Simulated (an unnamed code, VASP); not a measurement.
## Two plane-wave programs on IrS

Contents of POSCAR:

```
IrS
1.0
    0.0140618715      2.4804523773      2.4552838385
    2.5144313161     -0.0091232306      2.4784689406
    2.5062186299      2.4954247933     -0.0009105445
Ir S
1 1
Direct
    0.4936885531      0.5202252646      0.4835610844
    0.0063114469     -0.0202252646      0.0164389156
```

The input INCAR.step1:

```
SYSTEM = IrS
ALGO = Normal
EDIFF = 1E-4
ENCUT = 520
GGA = PE
ISMEAR = 0
LASPH = .TRUE.
LCHARG = .FALSE.
LREAL = .FALSE.
LWAVE = .TRUE.
NBANDS = 14
NELM = 60
PREC = Accurate
SIGMA = 0.05
```

The input INCAR.step2:

```
SYSTEM = IrS
ALGO = Normal
EDIFF = 1E-6
ENCUT = 520
ISIF = 2
ISMEAR = 0
ISTART = 1
LASPH = .TRUE.
LCHARG = .FALSE.
LMIXTAU = .TRUE.
LREAL = .FALSE.
LWAVE = .FALSE.
METAGGA = R2SCAN
NBANDS = 14
NELM = 60
PREC = Accurate
SIGMA = 0.05
```

The input KPOINTS:

```
k-points
0
G
  12 12 12
  0 0 0
```

Input for the unnamed code:

```yaml
crystal:
  lattice:
    - [0.0140618715, 2.4804523773, 2.4552838385]
    - [2.5144313161, -0.0091232306, 2.4784689406]
    - [2.5062186299, 2.4954247933, -0.0009105445]
  atoms:
    - { symbol: Ir, position: [0.4936885531, 0.5202252646, 0.4835610844] }
    - { symbol: S, position: [0.0063114469, -0.0202252646, 0.0164389156] }
basis:
  ecutwfc: 500
  ecutrho_ratio: 4
kpoints:
  mp_grid: { grid: [12, 12, 12] }
hamiltonian:
  xc: r2scan
scf:
  occupations: { method: gaussian, width: 0.05 }
output:
  forces: true
  stress: true
  eigenvalues: true
```

Change from the starting cell: all atoms moved at random (sigma 0.06 Å), cell strained at random (1 %).

Alike in both runs: task single point; functional r2SCAN; k mesh 12 × 12 × 12; occupations gaussian, width 0.05 eV; no spin polarisation.

|  | VASP | unnamed code |
| --- | --- | --- |
| version | VASP 6.6.1 | unnamed code |
| potentials or method | VASP PAW PBE potentials, release 64 (Ir, S), cutoff 520 eV | scalar-relativistic, plane waves, PAW |
| valence electrons in the cell | 15 | 23 |

The unnamed code gave:

```
gap on the k mesh at the Fermi level (eV)                     : none
pressure (GPa)                                                : -4.9
traceless stress, the component that is largest in VASP (GPa) : -2.72
rms of the force components (eV/Å)                            : 0.096
```

Task: Estimate VASP's values.

Result: gap on the k mesh at the Fermi level (eV): none; pressure (GPa): -3.8; traceless stress, the component that is largest in VASP (GPa): -2.88; rms of the force components (eV/Å): 0.081.

VASP's potentials were made for PBE, not for r2SCAN. Atom by atom the forces differ by 0.018 eV/Å (rms over components). A gap of «none» marks a metal or a gap that the smearing closes. VASP's potentials hold 15 valence electrons a cell and the unnamed code's 23, so a difference there can come from the potentials and not from the codes.

Neither program's run includes spin-orbit coupling.

How long it took:

- unnamed code: 42 s of wall time on 2 threads of an Arm Neoverse V2, started by `dft run input.yaml --threads 2 --pin off --max-ram 2662MiB --backend cpu --events-out ev --progress --plain --runs-dir out`.

Each time is that of a single run on a host shared with other jobs, which can slow it. A time includes anything else that the run computed. The unnamed code was a development build. These times show the scale of the cost.
